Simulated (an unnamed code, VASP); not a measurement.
## One calculation of LiBr, two programs

```
Li Br
1.0
     0.00000    2.74450    2.74450
     2.74450    0.00000    2.74450
     2.74450    2.74450    0.00000
Li Br
1 1
Direct
  0.00000 0.00000 0.00000
  0.50000 0.50000 0.50000
```

Alike in both runs: task electric field gradients; functional PBEsol; k mesh 8 × 8 × 8; occupations fermi-dirac, width 0.03 eV; no spin polarisation.

|  | VASP | unnamed code |
| --- | --- | --- |
| version | VASP 6.6.1 | unnamed code |
| potentials or method | VASP PAW PBE potentials, release 64 (Li_sv, Br) | PAW with the unnamed code's default frozen-core files, scalar-relativistic |
| plane-wave cutoff (eV) | 650 | 420 |
| valence electrons in the cell | 10 | 10 |

The unnamed code gave:

* gap on the k mesh at the Fermi level (eV): 4.79
* pressure (GPa): -1.1

Task: Which values does VASP return?

Result: gap on the k mesh at the Fermi level (eV): 4.80; pressure (GPa): -1.2.

VASP's potentials were made for PBE, not for PBEsol.

Cost of the runs:

|  | VASP | unnamed code |
| --- | --- | --- |
| wall time | not given | 2.8 s |
| run on | 1 core | 1 thread |
| processor | AMD EPYC 7R13 (Zen 3) | Arm Neoverse V1 |
| launch command | `mpirun -np 1 vasp_std > vasp.out` | `dft run input.yaml --threads 1 --pin off --max-ram 2048MiB --backend cpu --events-out ev --progress --plain --runs-dir out` |

Each time is that of a single run on a host shared with other jobs, which can slow it. A run may also have computed things that aren't shown. The unnamed code was a development build.
